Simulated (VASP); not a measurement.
# NaVS2 (R-3m) in VASP: further runs

NaVS2 is run at these levels: LDA; tasks: single point.

Program: VASP 6.6.1. These are calculated values, not measurements. Logs are shortened: lines on timing, memory, paths and dates and some standing lists are left out, and cuts for length are marked.

### Step 1. The cell of the first run

The structure is trigonal, space group R-3m (No. 166). The conventional cell has a = 3.525 Å, b = 3.525 Å, c = 18.987 Å, α = 90.00°, β = 90.00°, γ = 120.00°. Within 3.6 Å of Na (site symmetry -3m) lie 6 S at 2.75 Å and 6 Na at 3.53 Å. Within 3.2 Å of V (site symmetry -3m) lie 6 S at 2.42 Å. S (site symmetry 3m) has 3 V at 2.42 Å and 3 Na at 2.75 Å within 3.2 Å.

### Step 2. Single point, LDA, collinear spin, ferromagnetic start (volume scaled by 0.94)

The input, INCAR:

```
PREC     = Accurate       # precision mode
ENCUT    = 520            # plane-wave cutoff, eV
EDIFF    = 1E-6           # SCF threshold, eV
ISMEAR   = -1             # smearing method
SIGMA    = 0.03           # smearing width, eV
LREAL    = F              # projectors in reciprocal space
LASPH    = T              # aspherical terms in the spheres
NELM     = 150            # most SCF steps
ALGO     = Normal         # electronic algorithm
ISIF     = 2              # what is computed and relaxed
LWAVE    = F              # write WAVECAR
LCHARG   = F              # write CHGCAR
ISPIN    = 2              # spin polarisation
MAGMOM   = 0 2 0 0        # initial moments
LORBIT   = 11             # projections on sites
LMAXMIX  = 4              # l up to which the mixer works
GGA      = CA             # functional
NBANDS   = 28             # bands
```

The input, KPOINTS:

```
regular mesh
0
Gamma
  11 11 11
```

The input, POSCAR:

```
NaVS2
1.0
    1.7625702752      1.0176204228      6.3291594297
   -1.7625702752      1.0176204228      6.3291594297
    0.0000000000     -2.0352408457      6.3291594297
Na V S
1 1 2
Direct
    0.5000000000      0.5000000000      0.5000000000
    0.0000000000      0.0000000000      0.0000000000
    0.2643788700      0.2643788700      0.2643788700
    0.7356211300      0.7356211300      0.7356211300
```

Potentials or basis: VASP PAW LDA potentials, release 64 (Na_pv, V_sv, S).

Run with:

```
$ cat potpaw_LDA.64/Na_pv/POTCAR potpaw_LDA.64/V_sv/POTCAR potpaw_LDA.64/S/POTCAR > POTCAR
$ mpirun -np 1 vasp_std > vasp.out
```

OUTCAR:

```text
PREC = Accurate
   ENCUT = 520
   EDIFF = 1E-6
   ISMEAR = -1
   LREAL = F
   LASPH = T
   NELM = 150
   ISIF = 2
   ISPIN = 2
   LORBIT = 11
   GGA = CA

 ion  position               nearest neighbor table
   1  0.500  0.500  0.500-   3 2.75   4 2.75   3 2.75   3 2.75   4 2.75   4 2.75
   2  0.000  0.000  0.000-   4 2.42   3 2.42   4 2.42   4 2.42   3 2.42   3 2.42
   3  0.264  0.264  0.264-   2 2.42   2 2.42   2 2.42   1 2.75   1 2.75   1 2.75
   4  0.736  0.736  0.736-   2 2.42   2 2.42   2 2.42   1 2.75   1 2.75   1 2.75

  LATTYP: Found a trigonal (rhomboedric) cell.
 ALAT       =     6.6483429805
 COS(alpha) =     0.8594288989

  Lattice vectors:

 A1 = (   1.7625702752,   1.0176204228,   6.3291594297)
 A2 = (  -1.7625702752,   1.0176204228,   6.3291594297)
 A3 = (   0.0000000000,  -2.0352408457,   6.3291594297)

Analysis of symmetry for initial positions (statically):
=====================================================================
 Subroutine PRICEL returns:
 Original cell was already a primitive cell.

 Routine SETGRP: Setting up the symmetry group for a
 trigonal (rhombohedral) supercell.

 Subroutine GETGRP returns: Found 12 space group operations
 (whereof 12 operations were pure point group operations)
 out of a pool of 12 trial point group operations.

The static configuration has the point symmetry D_3d.

Analysis of symmetry for dynamics (positions and initial velocities):
=====================================================================
 Subroutine PRICEL returns:
 Original cell was already a primitive cell.

 Routine SETGRP: Setting up the symmetry group for a
 trigonal (rhombohedral) supercell.

 Subroutine GETGRP returns: Found 12 space group operations
 (whereof 12 operations were pure point group operations)
 out of a pool of 12 trial point group operations.

The dynamic configuration has the point symmetry D_3d.

Analysis of structural, dynamic, and magnetic symmetry:
=====================================================================
 Subroutine PRICEL returns:
 Original cell was already a primitive cell.

 Routine SETGRP: Setting up the symmetry group for a
 trigonal (rhombohedral) supercell.

 Subroutine GETGRP returns: Found 12 space group operations
 (whereof 12 operations were pure point group operations)
 out of a pool of 12 trial point group operations.

The overall configuration has the point symmetry D_3d.

 Subroutine INISYM returns: Found 12 space group operations
 (whereof 12 operations are pure point group operations),
 and found     1 'primitive' translations

----------------------------------------------------------------------------------------

                                     Primitive cell

  volume of cell :      68.1129

  direct lattice vectors                    reciprocal lattice vectors
     1.762570275  1.017620423  6.329159430     0.283676632  0.163780780  0.052666288
    -1.762570275  1.017620423  6.329159430    -0.283676632  0.163780780  0.052666288
     0.000000000 -2.035240846  6.329159430     0.000000000 -0.327561560  0.052666288

  length of vectors
     6.648342981  6.648342981  6.648342981     0.331768464  0.331768464  0.331768464

  position of ions in fractional coordinates (direct lattice)
     0.500000000  0.500000000  0.500000000
     0.000000000  0.000000000  0.000000000
     0.264378870  0.264378870  0.264378870
     0.735621130  0.735621130  0.735621130

  ion indices of the primitive-cell ions
   primitive index   ion index
                 1           1
                 2           2
                 3           3
                 4           4

----------------------------------------------------------------------------------------

 KPOINTS: regular mesh

Automatic generation of k-mesh.
 Grid dimensions read from file:
 generate k-points for:   11   11   11

 Generating k-lattice:

  Cartesian coordinates                     Fractional coordinates (reciprocal lattice)
     0.025788785  0.014889162  0.004787844     0.090909091  0.000000000  0.000000000
    -0.025788785  0.014889162  0.004787844     0.000000000  0.090909091  0.000000000
     0.000000000 -0.029778324  0.004787844    -0.000000000 -0.000000000  0.090909091

  Length of vectors
     0.030160769  0.030160769  0.030160769

  Shift w.r.t. Gamma in fractional coordinates (k-lattice)
     0.000000000  0.000000000  0.000000000

 Subroutine IBZKPT returns following result:
 ===========================================

 Found    146 irreducible k-points:

 Following reciprocal coordinates:
            Coordinates               Weight
  0.000000  0.000000  0.000000      1.000000
  0.090909 -0.000000 -0.000000      6.000000
  0.181818  0.000000  0.000000      6.000000
  0.272727  0.000000 -0.000000      6.000000
  0.363636  0.000000 -0.000000      6.000000
  0.454545  0.000000 -0.000000      6.000000
[... 16 lines left out ...]
 -0.272727  0.181818  0.000000     12.000000
 -0.181818  0.181818  0.000000      6.000000
 [... further k-points ...]
   k-points           NKPTS =    146   k-points in BZ     NKDIM =    146   number of bands    NBANDS=     28
   number of dos      NEDOS =    301   number of ions     NIONS =      4
   total plane-waves  NPLWV = 125000
   dimension x,y,z NGX =    50 NGY =   50 NGZ =   50
   dimension x,y,z NGXF=   100 NGYF=  100 NGZF=  100
   ions per type =               1   1   2
   NGX,Y,Z   is equivalent  to a cutoff of  12.50, 12.50, 12.50 a.u.
   NGXF,Y,Z  is equivalent  to a cutoff of  25.01, 25.01, 25.01 a.u.
 SYSTEM =  unknown system
   PREC   = accura    normal or accurate (medium, high low for compatibility)
   ISTART =      0    job   : 0-new  1-cont  2-samecut
   ICHARG =      2    charge: 1-file 2-atom 10-const
   ISPIN  =      2    spin polarized calculation?
   LNONCOLLINEAR =      F non collinear calculations
   LSORBIT =      F    spin-orbit coupling
   LASPH  =      T    aspherical Exc in radial PAW
   ENCUT  =  520.0 eV  38.22 Ry    6.18 a.u.  12.36 12.36 12.36*2*pi/ulx,y,z
   NELM   =    150;   NELMIN=  2; NELMDL= -5     # of ELM steps
   EDIFF  = 0.1E-05   stopping-criterion for ELM
   LREAL  =      F    real-space projection
   EDIFFG = 0.1E-04   stopping-criterion for IOM
   NSW    =      0    number of steps for IOM
   IBRION =     -1    ionic relax: 0-MD 1-quasi-New 2-CG
   NFREE  =      0    steps in history (QN), initial steepest desc. (CG)
   ISIF   =      2    stress and relaxation
   ISYM   =      2    0-nonsym 1-usesym 2-fastsym
   POTIM  = 0.5000    time-step for ionic-motion
   TEBEG  =    0.0;   TEEND  =   0.0 temperature during run
   PSTRESS=    0.0 pullay stress
   NELECT =      32.0000    total number of electrons
   NUPDOWN=      -1.0000    fix difference up-down
   EMIN   =  10.00;   EMAX   =-10.00  energy-range for DOS
   EFERMI =   0.00;   METHOD = LEGACY
   ISMEAR =    -1;   SIGMA  =   0.03  broadening in eV -4-tet -1-fermi 0-gaus
   EFERMI_NEDOS =   21; number of points for ismear=-14 and -15
   IALGO  =     38    algorithm
   IMIX   =      4    mixing-type and parameters
     AMIX     =   0.40;   BMIX     =  1.00
     AMIX_MAG =   1.60;   BMIX_MAG =  1.00
  volume/ion in A,a.u.               =      17.03       114.91
  Fermi-wavevector in a.u.,A,eV,Ry     =   1.272668  2.404993 22.037121  1.619683
  Thomas-Fermi vector in A             =   2.405533
   LORBIT       =     11    0 simple, 1 ext, 2 COOP (PROOUT), +10 PAW based schemes
   GGA     = CA    functional components
   LHFCALC =     F    Hartree Fock is set to
   AEXX    =    0.0000 exact exchange contribution
   IVDW    =     0    specifies the selected vdW correction
   LEPSILON=     F    determine dielectric tensor
   LRPA    =     F    only Hartree local field effects (RPA)
 spin polarized calculation
  energy-cutoff  :      520.00
  volume of cell :       68.11
 maximum number of plane-waves:      1866
 NGX is ok and might be reduce to    50
   NGX = 25   NGY = 25   NGZ = 25

 number of electron      31.9999995 magnetization       0.5991524

 Free energy of the ion-electron system (eV)
  ---------------------------------------------------
  ext. energy  EPLUGINS =         0.00000000
  ---------------------------------------------------
  free energy    TOTEN  =       -24.81580397 eV

  energy without entropy =      -24.79952007  energy(sigma->0) =      -24.80766202

 E-fermi :   5.9034     XC(G=0): -10.5714

 val. band max:        5.9032163645   @ k =  -0.4545   0.3636   0.2727
 cond. band min:       5.9035485444   @ k =   0.4545   0.3636   0.2727
 fundamental gap:      0.0003321799
 Fermi energy:         5.9034331582

 spin component 1

 k-point     1 :       0.0000    0.0000    0.0000
  band No.  band energies     occupation
      1     -58.5180      1.00000
      2     -32.8307      1.00000
      3     -32.8307      1.00000
      4     -32.6399      1.00000
      5     -18.0832      1.00000
      6     -18.0468      1.00000
[... 20 lines left out ...]
     27      15.4206      0.00000
[... 691 lines left out ...]
      6     -18.0715      1.00000
[... 20 lines left out ...]
     27      14.6360      0.00000
     28      15.4958      0.00000

 [... further k-points ...]

 spin component 2

 k-point     1 :       0.0000    0.0000    0.0000
  band No.  band energies     occupation
      1     -58.0041      1.00000
      2     -32.3350      1.00000
      3     -32.3350      1.00000
      4     -32.1302      1.00000
      5     -18.0838      1.00000
      6     -18.0467      1.00000
[... 20 lines left out ...]
     27      15.5166      0.00000
[... 691 lines left out ...]
      6     -18.0722      1.00000
[... 20 lines left out ...]
     27      14.7067      0.00000
     28      15.5678      0.00000

 [... further k-points ...]
[... 5 lines left out ...]
  --------------------------------------------------------------------------------------
  -------------------------------------------------------------------------------------
  Total       -3.1925116     -3.1925116     -0.2748547      0.0000000      0.0000000     -0.0000000
  in kB      -75.0954322    -75.0954322     -6.4652339      0.0000000      0.0000000     -0.0000000
  external PRESSURE =     -52.2186994 kB  Pullay stress =       0.0000000 kB

 VOLUME and BASIS-vectors are now :
 -----------------------------------------------------------------------------
  energy-cutoff  :      520.00
  volume of cell :       68.11
      direct lattice vectors                 reciprocal lattice vectors
     1.762570275  1.017620423  6.329159430     0.283676632  0.163780780  0.052666288
    -1.762570275  1.017620423  6.329159430    -0.283676632  0.163780780  0.052666288
     0.000000000 -2.035240846  6.329159430     0.000000000 -0.327561560  0.052666288

 POSITION                                       TOTAL-FORCE (eV/Angst)
 -----------------------------------------------------------------------------------
      0.00000     -0.00000      9.49374        -0.000000      0.000000      0.000000
      0.00000      0.00000      0.00000         0.000000      0.000000      0.000000
      0.00000     -0.00000      5.01989        -0.000000     -0.000000      0.093387
      0.00000     -0.00000     13.96759        -0.000000      0.000000     -0.093387
 -----------------------------------------------------------------------------------
    total drift:                                0.000000     -0.000000     -0.000000

  FREE ENERGIE OF THE ION-ELECTRON SYSTEM (eV)
  ---------------------------------------------------
  free  energy   TOTEN  =       -24.8158039664 eV

  energy  without entropy=      -24.7995200682  energy(sigma->0) =      -24.80766202

 total charge

# of ion       s       p       d       tot
------------------------------------------
    1        0.065   5.993   0.000   6.058
    2        2.231   6.193   3.011  11.435
    3        1.326   2.422   0.000   3.748
    4        1.326   2.422   0.000   3.748
--------------------------------------------------
tot          4.947  17.031   3.011  24.989

 magnetization (x)

# of ion       s       p       d       tot
------------------------------------------
    1        0.001  -0.000   0.000   0.000
    2        0.005   0.005   0.539   0.548
    3       -0.001  -0.007   0.000  -0.008
    4       -0.001  -0.007   0.000  -0.008
--------------------------------------------------
tot          0.004  -0.010   0.539   0.533
```

Run time: 29 min. Hardware: 1 thread of Intel Xeon Platinum 8488C (Sapphire Rapids), shared host; peak memory 0.58 GiB.

What came out:

```
Free energy                                           : -24.8158 eV
Pressure                                              : -5.2 GPa
Largest force                                         : 0.093 eV/Å
Net moment                                            : 0.60 μB per cell
Site moments                                          : Na +0.00; V +0.55; S -0.01 μB
Valence electrons inside the program's atomic spheres : Na 6.06; V 11.44; S 3.75
```

Forces on the atoms (eV/Å):
```
Na   0.000  0.000  0.000
V    0.000  0.000  0.000
S    0.000  0.000  0.093
S    0.000  0.000 -0.093
```

Levels at points of the mesh, in eV from the Fermi level:
Spin up:
| k point | band 14 | band 15 | band 16 | band 17 | band 18 | band 19 |
| --- | --- | --- | --- | --- | --- | --- |
| (0.00, 0.00, 0.00) | -1.16 | -1.16 | -0.68 | -0.68 | -0.16 | 2.24 |
Spin down:
| k point | band 13 | band 14 | band 15 | band 16 | band 17 | band 18 | band 19 | band 20 |
| --- | --- | --- | --- | --- | --- | --- | --- | --- |
| (0.00, 0.00, 0.00) | -1.73 | -1.15 | -1.15 | -0.26 | -0.26 | 0.27 | 2.45 | 2.45 |

### Step 3. Single point, LDA (volume scaled by 1.06)

The input, INCAR:

```
ALGO     = Normal         # electronic algorithm
EDIFF    = 1E-6           # SCF threshold, eV
ENCUT    = 500            # plane-wave cutoff, eV
GGA      = CA             # functional
GGA_COMPAT= F            
ISIF     = 2              # what is computed and relaxed
ISMEAR   = -1             # smearing method
LASPH    = T              # aspherical terms in the spheres
LCHARG   = F              # write CHGCAR
LREAL    = F              # projectors in reciprocal space
LWAVE    = F              # write WAVECAR
NBANDS   = 24             # bands
NELM     = 120            # most SCF steps
PREC     = Accurate       # precision mode
SIGMA    = 0.03           # smearing width, eV
```

The input, KPOINTS:

```
k-points
0
Gamma
  11 11 11
```

The input, POSCAR:

```
NaVS2
1.0
    1.8345903816      1.0592012507      6.5877742164
   -1.8345903816      1.0592012507      6.5877742164
    0.0000000000     -2.1184025013      6.5877742164
Na V S
1 1 2
Direct
    0.5000000000      0.5000000000      0.5000000000
    0.0000000000      0.0000000000      0.0000000000
    0.2643788700      0.2643788700      0.2643788700
    0.7356211300      0.7356211300      0.7356211300
```

Potentials or basis: VASP PAW LDA potentials, release 64 (Na_pv, V_sv, S).

Run with:

```
$ cat potpaw_LDA.64/Na_pv/POTCAR potpaw_LDA.64/V_sv/POTCAR potpaw_LDA.64/S/POTCAR > POTCAR
$ mpirun -np 1 vasp_std > vasp.out
```

Wall time 22 min (1 thread of Intel Xeon 8259CL, shared host); peak memory 0.45 GiB.

The run converged. Its results:

| Property | Result |
| --- | --- |
| Free energy | -24.3088 eV |
| Pressure | -12.6 GPa |
| Largest force | 0.794 eV/Å |
| Band gap on the k mesh | zero (band 16 reaches 4.74 eV, above the bottom of band 17 at 4.34 eV) |

Forces in eV/Å, atoms in the order of the input:
```
Na   0.000  0.000  0.000
V    0.000  0.000  0.000
S    0.000  0.000  0.794
S    0.000  0.000 -0.794
```

Stress tensor (GPa, compression positive):
```
-14.60   0.00   0.00
  0.00 -14.60   0.00
  0.00   0.00  -8.58
```

Levels at points of the mesh, in eV from the Fermi level:
| k point | band 12 | band 13 | band 14 | band 15 | band 16 | band 17 | band 18 | band 19 | band 20 | band 21 |
| --- | --- | --- | --- | --- | --- | --- | --- | --- | --- | --- |
| (0.00, 0.00, 0.00) | -3.38 | -1.63 | -1.14 | -1.14 | -0.34 | -0.34 | 0.11 | 2.00 | 2.00 | 2.86 |

Caveat: the run has no spin polarisation.
